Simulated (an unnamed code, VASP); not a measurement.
## Two plane-wave programs on SbPt

```
Sb Pt
1.0
     4.25904    0.00000    0.00000
    -2.12952    3.68844    0.00000
     0.00000    0.00000    5.64150
Sb Pt
2 2
Direct
  0.33333 0.66667 0.25000
  0.66667 0.33333 0.75000
  0.00000 0.00000 0.00000
  0.00000 0.00000 0.50000
```

Alike in both runs: functional r2SCAN; k mesh 9 × 9 × 6; occupations fermi-dirac, width 0.1 eV; no spin polarisation.

The unnamed code relaxed the structure, and its values are those at the end. VASP's run is a single point on that final structure, the one shown.

|  | VASP | unnamed code |
| --- | --- | --- |
| version | VASP 6.6.1 | unnamed code |
| potentials or method | VASP PAW PBE potentials, release 64 (Sb, Pt), cutoff 520 eV | PAW plane waves |
| valence electrons in the cell | 30 | 66 |

The unnamed code gave:

- pressure (GPa): -6.9

Q: Which values does VASP return?

A: Pressure (GPa): -7.1.

VASP's potentials were made for PBE, not for r2SCAN. VASP's potentials hold 30 valence electrons a cell and the unnamed code's 66, so a difference there can come from the potentials and not from the codes. The unnamed code's warnings: stress scf threshold loose.

Spin-orbit coupling is off throughout.

Time and hardware:

|  | unnamed code | VASP |
| --- | --- | --- |
| wall time | 8.2 s | not given |
| run on | 2 threads | 1 core |
| processor | AMD EPYC 9R45 (Zen 5) | Intel Xeon Platinum 8259CL (Skylake/Cascade Lake) |
| launch command | `dft run input.yaml --threads 2 --pin off --max-ram 5632MiB --backend cpu --events-out ev --progress --plain --runs-dir out` | `mpirun -np 1 vasp_std > vasp.out` |

Each run was timed once on a shared host, so it is rough. The unnamed code's time covers its whole relaxation. The unnamed code was a development build.
